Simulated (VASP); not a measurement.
## PtS2: single point with PBEsol

Crystal: PtS2.

```
Pt S
1.0
     3.53658    0.00000    0.00000
    -1.76829    3.06277    0.00000
     0.00000    0.00000    4.89834
Pt S
1 2
Cartesian
  0.0000 0.0000 0.0000
  0.0000 2.0418 1.2163
  1.7683 1.0209 3.6820
```

This cell differs from its parent crystal: in-plane strain -0.01, then relaxed in part.

```
Program             : VASP 6.6.1
Task                : single point
Functional          : PBEsol
Potentials or basis : VASP PAW PBE potentials, release 64 (Pt, S)
Cutoff              : 500 eV
k mesh              : 10 × 10 × 6
Occupations         : gaussian, width 0.01 eV
Spin                : no spin polarisation
```

```
Pressure               : 1.2 GPa
Largest force          : 0.026 eV/Å
Band gap on the k mesh : 0.38 eV (least direct gap 0.95 eV)
```

Forces on the atoms (eV/Å):
```
Pt   0.000  0.000  0.000
S    0.000  0.000 -0.026
S    0.000  0.000  0.026
```

Stress tensor (GPa, compression positive):
```
 1.85  0.00  0.00
 0.00  1.85  0.00
 0.00  0.00 -0.12
```

Levels at points of the mesh, in eV from the valence-band top:
```csv
k point,band 7,band 8,band 9,band 10,band 11,band 12,band 13,band 14,band 15,band 16
"(0.00, 0.00, 0.00)",-4.09,-2.31,-1.30,-1.30,0.00,1.74,1.74,4.10,5.25,7.69
"(0.50, 0.00, 0.00)",-3.73,-3.58,-3.37,-3.26,-2.71,1.18,2.48,5.34,6.21,7.66
"(0.00, 0.00, 0.50)",-4.13,-3.04,-1.65,-1.65,-1.28,2.51,2.51,5.28,6.98,7.31
"(0.50, 0.00, 0.50)",-3.46,-3.38,-3.01,-2.99,-1.53,1.32,2.03,4.97,5.00,7.38
```

Wall time 39 s on 1 thread of Intel Xeon 8481C, on a shared host, peak memory 0.21 GiB.

Caveat: the cell differs from its parent crystal (in-plane strain -0.01, then relaxed in part); the PAW data sets were made with another functional, which shifts forces and pressure a little; spin-orbit coupling is left out, which moves the levels of the heavy elements. A k mesh can miss the band edges.
